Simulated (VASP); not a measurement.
# CaAl15N15 (a cell with a defect) in VASP: a series of runs, part 3 of 3

VASP 6.6.1.

**5. Single point, PBE, collinear spin**

INCAR

```
SYSTEM = CaAl15N15
PREC     = Accurate       ! precision mode
ENCUT    = 520            ! plane-wave cutoff, eV
EDIFF    = 1E-6           ! SCF threshold, eV
ISMEAR   = 0              ! smearing method
SIGMA    = 0.01           ! smearing width, eV
LREAL    = Auto         
LASPH    = .TRUE.         ! aspherical terms in the spheres
NELM     = 150            ! most SCF steps
ALGO     = Normal         ! electronic algorithm
ISIF     = 2              ! what is computed and relaxed
LWAVE    = .FALSE.        ! write WAVECAR
LCHARG   = .FALSE.        ! write CHGCAR
ISPIN    = 2              ! spin polarisation
MAGMOM   = 0.01 0 0 0 0.01 0 0 0 0.01 0 0 0 0 0 0 0.05 0.01 0 0 0.04 0.02 0 0.02 0.04 0.02 0 0.02 0.07 0 0 0 ! initial moments
LORBIT   = 11             ! projections on sites
NUPDOWN  = 1.0            ! fixed moment
GGA      = PE             ! functional
NELECT   = 129.0        
NBANDS   = 90             ! bands
```

KPOINTS

```
Automatic mesh
0
Gamma
  1 1 1
  0.25 0.25 0.25
```

POSCAR

```
CaAl15N15
1.0
    6.2595139102      0.0000000601      0.0000000000
   -3.1297570100      5.4208980298      0.0000000000
    0.0000000000      0.0000000000     10.0348065900
Al Ca N
15 1 15
Direct
    0.3355112580      0.1646023710      0.2096852401
    0.3316409173      0.1688164428      0.7596072850
    0.1620618682      0.3377598828      0.9963530019
    0.3360618364      0.6729040844      0.2482911138
    0.1557695669      0.7961404823      0.5064709136
    0.3324181740      0.6663819395      0.7540264250
    0.1590776433      0.8272428831      0.9984073655
    0.8272279201      0.1640891252      0.2482038381
    0.7045090195      0.3448442775      0.5066486356
    0.8336432635      0.1677099626      0.7541350375
    0.6726875008      0.3408924783      0.9984554268
    0.8304538360      0.6696044667      0.2511243449
    0.6602886958      0.8390242225      0.5021918285
    0.8287150931      0.6720366918      0.7505127046
    0.6644272278      0.8352805222      1.0009097235
    0.1992706014      0.2990304490      0.4895879049
    0.1668400757      0.3340540158      0.1926850600
    0.3320251810      0.1678312473      0.9504448322
    0.1671822080      0.3328270213      0.7086673900
    0.3434964918      0.6895441362      0.4327259617
    0.1600959803      0.8264094844      0.1888913224
    0.3313047967      0.6724620394      0.9431316479
    0.1670570505      0.8376322249      0.6911836213
    0.8091022537      0.1556823642      0.4326082495
    0.6736175640      0.3398700092      0.1888763841
    0.8270905557      0.1682411970      0.9431922434
    0.6632211070      0.3339234579      0.6912263461
    0.8304359546      0.6697461420      0.4427928400
    0.6677006401      0.8324010044      0.1885850807
    0.8292908272      0.6706590133      0.9384951758
    0.6644415613      0.8356896910      0.6915007458
```

Command:

```bash
$ cat potpaw_PBE.64/Al/POTCAR potpaw_PBE.64/Ca_sv/POTCAR potpaw_PBE.64/N/POTCAR > POTCAR
$ mpirun -np 1 vasp_std > vasp.out
```

Run time: 7.1 min. Hardware: 1 thread of Intel Xeon 6975P-C (Granite Rapids), shared host; peak memory 0.69 GiB.

The run converged. Its results:

```
Free energy                                           : -231.8581 eV
Largest force                                         : 0.286 eV/Å
Net moment                                            : 1.00 μB per cell
Site moments                                          : Al +0.02, -0.00, +0.00, +0.03 (each value once); Ca +0.07; N +0.01, +0.00, +0.04, +0.02, -0.00 (each value once) μB
Valence electrons inside the program's atomic spheres : Al 0.82, 0.80, 0.79, 0.81, 0.83 (each value once); Ca 8.36; N 3.82, 3.83, 3.87, 3.85, 3.81, 3.84 (each value once)
```

Forces in eV/Å, atoms in the order of the input:
```
Al   0.177 -0.106 -0.067
Al   0.141 -0.071 -0.008
Al  -0.136  0.075 -0.037
Al   0.122 -0.044 -0.024
Al   0.010  0.132  0.136
Al   0.069 -0.058  0.007
Al  -0.113  0.080 -0.008
Al   0.110 -0.080 -0.030
Al  -0.121 -0.084  0.126
Al   0.085 -0.032 -0.002
Al  -0.126  0.055 -0.019
Al   0.096 -0.059 -0.024
Al  -0.094  0.051  0.033
Al   0.156 -0.093  0.026
Al  -0.124  0.068 -0.002
Ca  -0.120  0.092 -0.233
N   -0.243  0.085  0.124
N    0.190 -0.103  0.066
N   -0.191  0.112  0.030
N    0.224 -0.158  0.029
N   -0.115  0.152 -0.026
N    0.221 -0.106 -0.008
N   -0.131  0.027  0.097
N    0.253 -0.100  0.029
N   -0.186  0.041 -0.026
N    0.216 -0.112 -0.007
N   -0.100  0.064  0.113
N   -0.094  0.062 -0.171
N   -0.161  0.095 -0.009
N    0.161 -0.091 -0.010
N   -0.177  0.108 -0.107
```

Caveat: the k points lie up to 0.58 Å⁻¹ apart; the cell carries a net charge on a neutralising background, which shifts energy and pressure; the cell is charged against a uniform background, so pressure and absolute levels hang on convention; the total moment is fixed, so each spin has its own Fermi level and the state may be an excited one.

**6. Relaxation of the atoms, PBE**

INCAR

```
SYSTEM = CaAl15N15
  ALGO = Normal
  EDIFF = 1E-6
  EDIFFG = -0.03
  ENCUT = 520
  GGA = PE
  IBRION = 2
  ISIF = 2
  ISMEAR = 0
  LASPH = .True.
  LCHARG = .False.
  LREAL = Auto
  LWAVE = .False.
  NELM = 80
  NSW = 100
  PREC = Accurate
  SIGMA = 0.01
```

KPOINTS is that of step 5.

POSCAR

```
CaAl15N15
1.0
    6.2595139100      0.0000000600      0.0000000000
   -3.1297570100      5.4208980300      0.0000000000
    0.0000000000      0.0000000000     10.0348065900
Al Ca N
15 1 15
Direct
    0.3333333300      0.1666666700      0.2496176900
    0.3333333300      0.1666666700      0.7496176900
    0.1666666700      0.3333333300      0.9996176900
    0.3333333300      0.6666666700      0.2496176900
    0.1666666700      0.8333333300      0.4996176900
    0.3333333300      0.6666666700      0.7496176900
    0.1666666700      0.8333333300      0.9996176900
    0.8333333300      0.1666666700      0.2496176900
    0.6666666700      0.3333333300      0.4996176900
    0.8333333300      0.1666666700      0.7496176900
    0.6666666700      0.3333333300      0.9996176900
    0.8333333300      0.6666666700      0.2496176900
    0.6666666700      0.8333333300      0.4996176900
    0.8333333300      0.6666666700      0.7496176900
    0.6666666700      0.8333333300      0.9996176900
    0.1666666700      0.3333333300      0.4996176900
    0.1666666700      0.3333333300      0.1903823100
    0.3333333300      0.1666666700      0.9403823100
    0.1666666700      0.3333333300      0.6903823100
    0.3333333300      0.6666666700      0.4403823100
    0.1666666700      0.8333333300      0.1903823100
    0.3333333300      0.6666666700      0.9403823100
    0.1666666700      0.8333333300      0.6903823100
    0.8333333300      0.1666666700      0.4403823100
    0.6666666700      0.3333333300      0.1903823100
    0.8333333300      0.1666666700      0.9403823100
    0.6666666700      0.3333333300      0.6903823100
    0.8333333300      0.6666666700      0.4403823100
    0.6666666700      0.8333333300      0.1903823100
    0.8333333300      0.6666666700      0.9403823100
    0.6666666700      0.8333333300      0.6903823100
```

Potentials or basis: VASP PAW PBE potentials, release 64 (Al, Ca_sv, N).

Command:

```bash
$ cat potpaw_PBE.64/Al/POTCAR potpaw_PBE.64/Ca_sv/POTCAR potpaw_PBE.64/N/POTCAR > POTCAR
$ mpirun -np 1 vasp_std > vasp.out
```

Run time: 22 min. Hardware: 1 thread of Intel Xeon 6975P-C (Granite Rapids), shared host; peak memory 0.49 GiB.

Results (log left out):

```
Free energy                  : -224.4982 eV
Energy gained by relaxing    : 77.4 meV/atom
Ionic steps                  : 16
Pressure after relaxing      : 4.3 GPa
Largest force after relaxing : 0.021 eV/Å
Band gap on the k mesh       : 1.95 eV
```

Forces on the atoms (eV/Å):
```
Al   0.010 -0.006  0.002
Al  -0.014  0.008 -0.001
Al  -0.010  0.006 -0.004
Al   0.009  0.000 -0.007
Al  -0.005 -0.013 -0.008
Al  -0.016  0.006 -0.004
Al   0.007 -0.006  0.008
Al   0.004 -0.008 -0.007
Al   0.009  0.011 -0.008
Al  -0.013  0.011 -0.004
Al   0.008 -0.003  0.008
Al   0.006 -0.004 -0.016
Al   0.008 -0.005 -0.006
Al  -0.003  0.002  0.016
Al  -0.010  0.006  0.017
Ca   0.003 -0.002  0.004
N    0.006 -0.004 -0.011
N   -0.006  0.003  0.020
N   -0.008  0.005 -0.008
N    0.014  0.006  0.001
N    0.008  0.005  0.002
N    0.002  0.000  0.007
N   -0.015  0.005 -0.004
N    0.002 -0.015  0.001
N    0.000 -0.010  0.002
N    0.001 -0.002  0.007
N   -0.012  0.010 -0.004
N    0.005 -0.003 -0.020
N    0.009 -0.005  0.006
N   -0.003  0.002  0.012
N    0.002 -0.001  0.000
```

Stress tensor (GPa, compression positive):
```
 3.79 -0.55 -0.83
-0.55  3.16  0.48
-0.83  0.48  5.88
```

Step by step:
| step | energy change (eV) | largest force (eV/Å) | pressure (GPa) |
| --- | --- | --- | --- |
| 1 | 0.0000 | 6.5055 | 5.69 |
| 2 | -1.5102 | 2.8766 | 5.05 |
| 3 | -2.2279 | 0.8979 | 4.31 |
| 4 | -2.3404 | 0.3771 | 4.30 |
| 5 | -2.3404 | 0.3788 | 4.30 |
| 6 | -2.3746 | 0.2433 | 4.34 |
| 7 | -2.3748 | 0.2618 | 4.34 |
| 8 | -2.3890 | 0.1344 | 4.34 |
| 9 | -2.3898 | 0.1604 | 4.34 |
| 10 | -2.3955 | 0.0618 | 4.32 |
| 11 | -2.3957 | 0.0684 | 4.31 |
| 12 | -2.3971 | 0.0472 | 4.32 |
| 13 | -2.3972 | 0.0558 | 4.32 |
| 14 | -2.3982 | 0.0363 | 4.29 |
| 15 | -2.3983 | 0.0446 | 4.29 |
| 16 | -2.3989 | 0.0207 | 4.28 |

Final structure:
```xyz
31
Lattice="6.2595 0.0000 0.0000 -3.1298 5.4209 0.0000 0.0000 0.0000 10.0348" Properties=species:S:1:pos:R:3 pbc="T T T"
Al    1.6280    0.8671    2.4571
Al    1.5555    0.9089    7.5911
Al    0.0038    1.8048   10.0240
Al    0.0107    3.6321    2.4849
Al   -1.5274    4.4841    4.9937
Al   -0.0113    3.6172    7.5635
Al   -1.5744    4.5088    0.0019
Al    4.6843    0.8852    2.4849
Al    3.1773    1.7911    4.9937
Al    4.6862    0.9116    7.5635
Al    3.1325    1.8195    0.0019
Al    3.1181    3.6206    2.5158
Al    1.5058    4.5515    5.0118
Al    3.1075    3.6268    7.4989
Al    1.5676    4.5158   10.0305
Ca    0.1858    1.6997    4.9443
N     0.0303    1.7895    1.9507
N     1.5836    0.8927    9.4812
N    -0.0082    1.8117    7.1427
N    -0.0137    3.7651    4.3259
N    -1.5752    4.4937    1.8945
N    -0.0063    3.6292    9.4708
N    -1.5774    4.5416    6.9095
N     4.5569    0.8397    4.3259
N     3.1451    1.8278    1.8945
N     4.6782    0.9013    9.4708
N     3.1025    1.8058    6.9095
N     3.0969    3.6329    4.4271
N     1.5806    4.5083    1.8747
N     3.1284    3.6147    9.4058
N     1.5396    4.5320    6.9287
```

Levels at points of the mesh, in eV from the valence-band top:
```tsv
k point	band 63	band 64	band 65	band 66	band 67	band 68
(0.25, 0.25, 0.25)	-1.25	-1.04	0.00	1.95	2.76	4.12
```

Caveat: the k points lie up to 0.58 Å⁻¹ apart.
